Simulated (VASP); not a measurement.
# Al2O3 (R-3c) in VASP: further runs

The runs below take Al2O3 through single point, relaxation of the atoms, with LDA.

Everything below comes from runs of VASP 6.6.1. Logs are shortened: lines on timing, memory, paths and dates and some standing lists are left out, and cuts for length are marked.

**1. The cell of the first run**

The structure is trigonal, space group R-3c (No. 167). The conventional cell has a = 4.760 Å, b = 4.760 Å, c = 12.996 Å, α = 90.00°, β = 90.00°, γ = 120.00°. Within 2.5 Å of Al (site symmetry 3) lie 6 O at 1.86 to 1.97 Å. Within 2.9 Å of O (site symmetry 2) lie 4 Al at 1.86 to 1.97 Å and 12 O at 2.52 to 2.87 Å.

**2. Single point, LDA**

Contents of INCAR:

```
SYSTEM = Al2O3
PREC = Accurate
ENCUT = 520
EDIFF = 1E-6
ISMEAR = 0
SIGMA = 0.01
LREAL = .False.
LASPH = .True.
NELM = 100
ALGO = Normal
ISIF = 2
LWAVE = .False.
LCHARG = .False.
GGA = CA
NBANDS = 35
```

Contents of KPOINTS:

```
Automatic mesh
0
Gamma
  5 5 5
  0 0 0
```

Contents of POSCAR:

```
Al2O3
1.0
    2.3802500000      1.3742379782      4.3318666667
   -2.3802500000      1.3742379782      4.3318666667
    0.0000000000     -2.7484759565      4.3318666667
Al O
4 6
Direct
    0.3520369811      0.3520369811      0.3520369811
    0.1479630189      0.1479630189      0.1479630189
    0.6479630189      0.6479630189      0.6479630189
    0.8520369811      0.8520369811      0.8520369811
    0.5556425053      0.9443574947      0.2500000000
    0.2500000000      0.5556425053      0.9443574947
    0.9443574947      0.2500000000      0.5556425053
    0.4443574947      0.0556425053      0.7500000000
    0.7500000000      0.4443574947      0.0556425053
    0.0556425053      0.7500000000      0.4443574947
```

Potentials or basis: VASP PAW LDA potentials, release 64 (Al, O).

On the command line:

```sh
cat potpaw_LDA.64/Al/POTCAR potpaw_LDA.64/O/POTCAR > POTCAR
mpirun -np 1 vasp_std > vasp.out
```

OUTCAR:

```text
SYSTEM = Al2O3
   PREC = Accurate
   ENCUT = 520
   EDIFF = 1E-6
   ISMEAR = 0
   LREAL = .False.
   LASPH = .True.
   NELM = 100
   ISIF = 2
   GGA = CA

 ion  position               nearest neighbor table
   1  0.352  0.352  0.352-   9 1.86  10 1.86   8 1.86   7 1.97   5 1.97   6 1.97   2 2.65   3 2.79
                             3 2.79   3 2.79   2 3.22   2 3.22   2 3.22
   2  0.148  0.148  0.148-  10 1.86   9 1.86   8 1.86   6 1.97   5 1.97   7 1.97   1 2.65   4 2.79
                             4 2.79   4 2.79   1 3.22   1 3.22   1 3.22
   3  0.648  0.648  0.648-   6 1.86   7 1.86   5 1.86  10 1.97   8 1.97   9 1.97   4 2.65   1 2.79
                             1 2.79   1 2.79   4 3.22   4 3.22   4 3.22
   4  0.852  0.852  0.852-   7 1.86   6 1.86   5 1.86   9 1.97   8 1.97  10 1.97   3 2.65   2 2.79
                             2 2.79   2 2.79   3 3.22   3 3.22   3 3.22
   5  0.556  0.944  0.250-   3 1.86   4 1.86   1 1.97   2 1.97
   6  0.250  0.556  0.944-   3 1.86   4 1.86   2 1.97   1 1.97
   7  0.944  0.250  0.556-   4 1.86   3 1.86   1 1.97   2 1.97
   8  0.444  0.056  0.750-   1 1.86   2 1.86   3 1.97   4 1.97
   9  0.750  0.444  0.056-   1 1.86   2 1.86   4 1.97   3 1.97
  10  0.056  0.750  0.444-   2 1.86   1 1.86   3 1.97   4 1.97

  LATTYP: Found a trigonal (rhomboedric) cell.
 ALAT       =     5.1302230849
 COS(alpha) =     0.5694707703

  Lattice vectors:

 A1 = (   2.3802500000,   1.3742379782,   4.3318666667)
 A2 = (  -2.3802500000,   1.3742379782,   4.3318666667)
 A3 = (   0.0000000000,  -2.7484759565,   4.3318666667)

Analysis of symmetry for initial positions (statically):
=====================================================================
 Subroutine PRICEL returns:
 Original cell was already a primitive cell.

 Routine SETGRP: Setting up the symmetry group for a
 trigonal (rhombohedral) supercell.

 Subroutine GETGRP returns: Found 12 space group operations
 (whereof  6 operations were pure point group operations)
 out of a pool of 12 trial point group operations.

The static configuration has the point symmetry S_6 .
 The point group associated with its full space group is D_3d.

Analysis of symmetry for dynamics (positions and initial velocities):
=====================================================================
 Subroutine PRICEL returns:
 Original cell was already a primitive cell.

 Routine SETGRP: Setting up the symmetry group for a
 trigonal (rhombohedral) supercell.

 Subroutine GETGRP returns: Found 12 space group operations
 (whereof  6 operations were pure point group operations)
 out of a pool of 12 trial point group operations.

The dynamic configuration has the point symmetry S_6 .
 The point group associated with its full space group is D_3d.

 Subroutine INISYM returns: Found 12 space group operations
 (whereof  6 operations are pure point group operations),
 and found     1 'primitive' translations

----------------------------------------------------------------------------------------

                                     Primitive cell

  volume of cell :      85.0180

  direct lattice vectors                    reciprocal lattice vectors
     2.380250000  1.374237978  4.331866667     0.210061968  0.121279334  0.076949121
    -2.380250000  1.374237978  4.331866667    -0.210061968  0.121279334  0.076949121
     0.000000000 -2.748475957  4.331866667     0.000000000 -0.242558668  0.076949121

  length of vectors
     5.130223085  5.130223085  5.130223085     0.254471756  0.254471756  0.254471756

  position of ions in fractional coordinates (direct lattice)
     0.352036981  0.352036981  0.352036981
     0.147963019  0.147963019  0.147963019
     0.647963019  0.647963019  0.647963019
     0.852036981  0.852036981  0.852036981
     0.555642505  0.944357495  0.250000000
     0.250000000  0.555642505  0.944357495
     0.944357495  0.250000000  0.555642505
     0.444357495  0.055642505  0.750000000
     0.750000000  0.444357495  0.055642505
     0.055642505  0.750000000  0.444357495

  ion indices of the primitive-cell ions
   primitive index   ion index
                 1           1
                 2           2
                 3           3
                 4           4
                 5           5
                 6           6
                 7           7
                 8           8
                 9           9
                10          10

----------------------------------------------------------------------------------------

 KPOINTS: Automatic mesh

Automatic generation of k-mesh.
 Grid dimensions read from file:
 generate k-points for:    5    5    5

 Generating k-lattice:

  Cartesian coordinates                     Fractional coordinates (reciprocal lattice)
     0.042012394  0.024255867  0.015389824     0.200000000  0.000000000  0.000000000
    -0.042012394  0.024255867  0.015389824     0.000000000  0.200000000  0.000000000
     0.000000000 -0.048511734  0.015389824    -0.000000000 -0.000000000  0.200000000

  Length of vectors
     0.050894351  0.050894351  0.050894351

  Shift w.r.t. Gamma in fractional coordinates (k-lattice)
     0.000000000  0.000000000  0.000000000

 Subroutine IBZKPT returns following result:
 ===========================================

 Found     19 irreducible k-points:

 Following reciprocal coordinates:
            Coordinates               Weight
  0.000000  0.000000  0.000000      1.000000
  0.200000 -0.000000  0.000000      6.000000
  0.400000 -0.000000 -0.000000      6.000000
  0.200000  0.200000  0.000000      6.000000
  0.400000  0.200000 -0.000000     12.000000
 -0.400000  0.200000  0.000000     12.000000
[... 11 lines left out ...]
  0.400000  0.400000  0.400000      2.000000
 -0.400000  0.400000  0.400000      6.000000
   k-points           NKPTS =     19   k-points in BZ     NKDIM =     19   number of bands    NBANDS=     35
   number of dos      NEDOS =    301   number of ions     NIONS =     10
   total plane-waves  NPLWV =  64000
   dimension x,y,z NGX =    40 NGY =   40 NGZ =   40
   dimension x,y,z NGXF=    80 NGYF=   80 NGZF=   80
   ions per type =               4   6
   NGX,Y,Z   is equivalent  to a cutoff of  12.96, 12.96, 12.96 a.u.
   NGXF,Y,Z  is equivalent  to a cutoff of  25.92, 25.92, 25.92 a.u.
 SYSTEM =  Al2O3
   PREC   = accura    normal or accurate (medium, high low for compatibility)
   ISTART =      0    job   : 0-new  1-cont  2-samecut
   ICHARG =      2    charge: 1-file 2-atom 10-const
   ISPIN  =      1    spin polarized calculation?
   LNONCOLLINEAR =      F non collinear calculations
   LSORBIT =      F    spin-orbit coupling
   LASPH  =      T    aspherical Exc in radial PAW
   ENCUT  =  520.0 eV  38.22 Ry    6.18 a.u.   9.54  9.54  9.54*2*pi/ulx,y,z
   NELM   =    100;   NELMIN=  2; NELMDL= -5     # of ELM steps
   EDIFF  = 0.1E-05   stopping-criterion for ELM
   LREAL  =      F    real-space projection
   EDIFFG = 0.1E-04   stopping-criterion for IOM
   NSW    =      0    number of steps for IOM
   IBRION =     -1    ionic relax: 0-MD 1-quasi-New 2-CG
   NFREE  =      0    steps in history (QN), initial steepest desc. (CG)
   ISIF   =      2    stress and relaxation
   ISYM   =      2    0-nonsym 1-usesym 2-fastsym
   POTIM  = 0.5000    time-step for ionic-motion
   TEBEG  =    0.0;   TEEND  =   0.0 temperature during run
   PSTRESS=    0.0 pullay stress
   NELECT =      48.0000    total number of electrons
   NUPDOWN=      -1.0000    fix difference up-down
   EMIN   =  10.00;   EMAX   =-10.00  energy-range for DOS
   EFERMI =   0.00;   METHOD = LEGACY
   ISMEAR =     0;   SIGMA  =   0.01  broadening in eV -4-tet -1-fermi 0-gaus
   EFERMI_NEDOS =   21; number of points for ismear=-14 and -15
   IALGO  =     38    algorithm
   IMIX   =      4    mixing-type and parameters
     AMIX     =   0.40;   BMIX     =  1.00
     AMIX_MAG =   1.60;   BMIX_MAG =  1.00
  volume/ion in A,a.u.               =       8.50        57.37
  Fermi-wavevector in a.u.,A,eV,Ry     =   1.353064  2.556920 24.909299  1.830782
  Thomas-Fermi vector in A             =   2.480350
   LORBIT       =      0    0 simple, 1 ext, 2 COOP (PROOUT), +10 PAW based schemes
   GGA     = CA    functional components
   LHFCALC =     F    Hartree Fock is set to
   AEXX    =    0.0000 exact exchange contribution
   IVDW    =     0    specifies the selected vdW correction
   LEPSILON=     F    determine dielectric tensor
   LRPA    =     F    only Hartree local field effects (RPA)
 non-spin polarized calculation
 Gauss-broadening in eV      SIGMA  =   0.01
  energy-cutoff  :      520.00
  volume of cell :       85.02
 maximum number of plane-waves:      2304
 NGX is ok and might be reduce to    40

 number of electron      48.0000013 magnetization

 Free energy of the ion-electron system (eV)
  ---------------------------------------------------
  ext. energy  EPLUGINS =         0.00000000
  ---------------------------------------------------
  free energy    TOTEN  =       -83.08568920 eV

  energy without entropy =      -83.08568920  energy(sigma->0) =      -83.08568920

 E-fermi :   5.8690     XC(G=0): -12.1638

 val. band max:        5.8097345089   @ k =   0.0000   0.0000   0.0000
 cond. band min:      11.9951552244   @ k =   0.0000   0.0000   0.0000
 fundamental gap:      6.1854207155
 Fermi energy:         5.8690319269

 k-point     1 :       0.0000    0.0000    0.0000
  band No.  band energies     occupation
      1     -13.1990      2.00000
      2     -10.7721      2.00000
      3     -10.4697      2.00000
      4     -10.4697      2.00000
      5     -10.1358      2.00000
      6     -10.1358      2.00000
[... 27 lines left out ...]
     34      19.2812      0.00000
     35      20.2195      0.00000

 k-point     2 :       0.2000   -0.0000    0.0000
  band No.  band energies     occupation
      1     -12.9877      2.00000
      2     -10.9133      2.00000
      3     -10.5639      2.00000
      4     -10.5081      2.00000
      5     -10.2357      2.00000
      6     -10.1551      2.00000
[... 27 lines left out ...]
     34      18.4799      0.00000
     35      19.7786      0.00000

 k-point     3 :       0.4000   -0.0000   -0.0000
  band No.  band energies     occupation
      1     -12.4006      2.00000
      2     -11.5983      2.00000
      3     -10.5224      2.00000
      4     -10.4488      2.00000
      5     -10.4178      2.00000
      6     -10.2668      2.00000
[... 27 lines left out ...]
     34      18.7666      0.00000
     35      18.8937      0.00000

 k-point     4 :       0.2000    0.2000    0.0000
  band No.  band energies     occupation
      1     -12.9309      2.00000
      2     -10.8910      2.00000
      3     -10.6336      2.00000
      4     -10.5095      2.00000
      5     -10.3466      2.00000
      6     -10.1153      2.00000
[... 27 lines left out ...]
     34      18.9538      0.00000
     35      19.5780      0.00000

 k-point     5 :       0.4000    0.2000   -0.0000
  band No.  band energies     occupation
      1     -12.4880      2.00000
      2     -11.2610      2.00000
      3     -10.6954      2.00000
      4     -10.6174      2.00000
      5     -10.5205      2.00000
      6     -10.1100      2.00000
[... 448 lines left out ...]
 k-point    17 :      -0.4000   -0.4000    0.2000
  band No.  band energies     occupation
      1     -11.8981      2.00000
      2     -11.5105      2.00000
      3     -11.2186      2.00000
      4     -10.7991      2.00000
      5     -10.3541      2.00000
      6     -10.1111      2.00000
[... 27 lines left out ...]
     34      18.8808      0.00000
     35      19.1958      0.00000

 k-point    18 :       0.4000    0.4000    0.4000
  band No.  band energies     occupation
      1     -12.5153      2.00000
      2     -11.7921      2.00000
      3     -10.3744      2.00000
      4     -10.3744      2.00000
      5     -10.2709      2.00000
      6     -10.2709      2.00000
[... 27 lines left out ...]
     34      18.4203      0.00000
     35      19.8645      0.00000

 k-point    19 :      -0.4000    0.4000    0.4000
  band No.  band energies     occupation
      1     -12.1330      2.00000
      2     -11.9146      2.00000
      3     -10.7613      2.00000
      4     -10.5732      2.00000
      5     -10.2138      2.00000
      6     -10.1421      2.00000
[... 27 lines left out ...]
     34      18.7576      0.00000
     35      19.7279      0.00000

------------------------ aborting loop because EDIFF is reached ----------------------------------------

  FORCE on cell =-STRESS in cart. coord.  units (eV):
  Direction    XX          YY          ZZ          XY          YZ          ZX
  --------------------------------------------------------------------------------------
  -------------------------------------------------------------------------------------
  Total       -2.3117763     -2.3117763     -2.5604657      0.0000000      0.0000000      0.0000000
  in kB      -43.5657836    -43.5657836    -48.2523743      0.0000000      0.0000000      0.0000000
  external PRESSURE =     -45.1279805 kB  Pullay stress =       0.0000000 kB

 VOLUME and BASIS-vectors are now :
 -----------------------------------------------------------------------------
  energy-cutoff  :      520.00
  volume of cell :       85.02
      direct lattice vectors                 reciprocal lattice vectors
     2.380250000  1.374237978  4.331866667     0.210061968  0.121279334  0.076949121
    -2.380250000  1.374237978  4.331866667    -0.210061968  0.121279334  0.076949121
     0.000000000 -2.748475957  4.331866667     0.000000000 -0.242558668  0.076949121

 POSITION                                       TOTAL-FORCE (eV/Angst)
 -----------------------------------------------------------------------------------
      0.00000     -0.00000      4.57493        -0.000000      0.000000     -0.012346
      0.00000     -0.00000      1.92287        -0.000000     -0.000000      0.012346
      0.00000     -0.00000      8.42067        -0.000000     -0.000000      0.012346
      0.00000     -0.00000     11.07273        -0.000000      0.000000     -0.012346
     -0.92524      1.37424      7.58077        -0.007718      0.000000      0.000000
     -0.72751     -1.48840      7.58077         0.003859     -0.006684      0.000000
      1.65274      0.11416      7.58077         0.003859      0.006684      0.000000
      0.92524     -1.37424      5.41483         0.007718      0.000000     -0.000000
      0.72751      1.48840      5.41483        -0.003859      0.006684      0.000000
     -1.65274     -0.11416      5.41483        -0.003859     -0.006684      0.000000
 -----------------------------------------------------------------------------------
    total drift:                               -0.000000      0.000000     -0.000000

  FREE ENERGIE OF THE ION-ELECTRON SYSTEM (eV)
  ---------------------------------------------------
  free  energy   TOTEN  =       -83.0856891993 eV

  energy  without entropy=      -83.0856891993  energy(sigma->0) =      -83.08568920
```

Run time: 64 s. Hardware: 1 thread of Intel Xeon Platinum 8259CL at 2.50GHz (Skylake/Cascade Lake), shared host; peak memory 0.2 GiB.

What came out:

```
Free energy            : -83.0857 eV
Pressure               : -4.5 GPa
Largest force          : 0.012 eV/Å
Band gap on the k mesh : 6.19 eV
```

Forces in eV/Å, atoms in the order of the input:
```
Al   0.000  0.000 -0.012
Al   0.000  0.000  0.012
Al   0.000  0.000  0.012
Al   0.000  0.000 -0.012
O   -0.008  0.000  0.000
O    0.004 -0.007  0.000
O    0.004  0.007  0.000
O    0.008  0.000  0.000
O   -0.004  0.007  0.000
O   -0.004 -0.007  0.000
```

Stress tensor (GPa, compression positive):
```
-4.36  0.00  0.00
 0.00 -4.36  0.00
 0.00  0.00 -4.83
```

Caveat: the cell stands under tension. Expect the measured gap to be larger: semilocal functionals such as LDA lack the derivative discontinuity.

**3. Relaxation of the atoms, LDA**

Contents of INCAR:

```
PREC     = Accurate       # precision mode
ENCUT    = 520            # plane-wave cutoff, eV
EDIFF    = 1E-6           # SCF threshold, eV
ISMEAR   = 0              # smearing method
SIGMA    = 0.01           # smearing width, eV
LREAL    = F              # projectors in reciprocal space
LASPH    = T              # aspherical terms in the spheres
NELM     = 60             # most SCF steps
ALGO     = Normal         # electronic algorithm
ISIF     = 2              # what is computed and relaxed
LWAVE    = F              # write WAVECAR
LCHARG   = F              # write CHGCAR
GGA      = CA             # functional
IBRION   = 2              # ionic algorithm
NSW      = 80             # ionic steps
EDIFFG   = -0.002         # ionic threshold
```

Contents of KPOINTS:

```
regular mesh
0
Gamma
  5 5 5
```

Contents of POSCAR:

```
Al2O3
1.0
    2.3802500000      1.3742379782      4.3318666667
   -2.3802500000      1.3742379782      4.3318666667
    0.0000000000     -2.7484759565      4.3318666667
Al O
4 6
Direct
    0.3521600000      0.3521600000      0.3521600000
    0.1478400000      0.1478400000      0.1478400000
    0.6478400000      0.6478400000      0.6478400000
    0.8521600000      0.8521600000      0.8521600000
    0.5566800000      0.9433200000      0.2500000000
    0.2500000000      0.5566800000      0.9433200000
    0.9433200000      0.2500000000      0.5566800000
    0.4433200000      0.0566800000      0.7500000000
    0.7500000000      0.4433200000      0.0566800000
    0.0566800000      0.7500000000      0.4433200000
```

Potentials or basis: VASP PAW LDA potentials, release 64 (Al, O).

On the command line:

```sh
cat potpaw_LDA.64/Al/POTCAR potpaw_LDA.64/O/POTCAR > POTCAR
mpirun -np 1 vasp_std > vasp.out
```

Run time: 2.1 min. Hardware: 1 thread of Intel Xeon Platinum 8259CL at 2.50GHz (Skylake/Cascade Lake), shared host; peak memory 0.2 GiB.

Results (log left out):

- Free energy: -83.0857 eV
- Energy gained by relaxing: 0.2 meV/atom
- Ionic steps: 5
- Pressure after relaxing: -4.5 GPa
- Band gap on the k mesh: 6.19 eV

Stress tensor (GPa, compression positive):
```
-4.33  0.00  0.00
 0.00 -4.33  0.00
 0.00  0.00 -4.75
```

The path:
```
step  energy change (eV)  largest force (eV/Å)  pressure (GPa)
   1              0.0000                0.1236           -4.55
   2             -0.0021                0.0190           -4.46
   3             -0.0022                0.0024           -4.47
   4             -0.0022                0.0035           -4.46
   5             -0.0022                0.0006           -4.47
```

Final structure:
```xyz
10
Lattice="2.3803 1.3742 4.3319 -2.3803 1.3742 4.3319 0.0000 -2.7485 4.3319" Properties=species:S:1:pos:R:3 pbc="T T T"
Al    0.0000    0.0000    4.5742
Al    0.0000    0.0000    1.9236
Al    0.0000    0.0000    8.4214
Al    0.0000    0.0000   11.0720
O    -0.9255    1.3742    7.5808
O    -0.7274   -1.4886    7.5808
O     1.6529    0.1144    7.5808
O     0.9255   -1.3742    5.4148
O     0.7274    1.4886    5.4148
O    -1.6529   -0.1144    5.4148
```

Levels at points of the mesh, in eV from the valence-band top:
| k point | band 22 | band 23 | band 24 | band 25 | band 26 | band 27 |
| --- | --- | --- | --- | --- | --- | --- |
| (0.00, 0.00, 0.00) | -0.02 | -0.02 | 0.00 | 6.19 | 8.95 | 10.53 |

A hybrid or GW would open this gap; LDA tends to underestimate it.
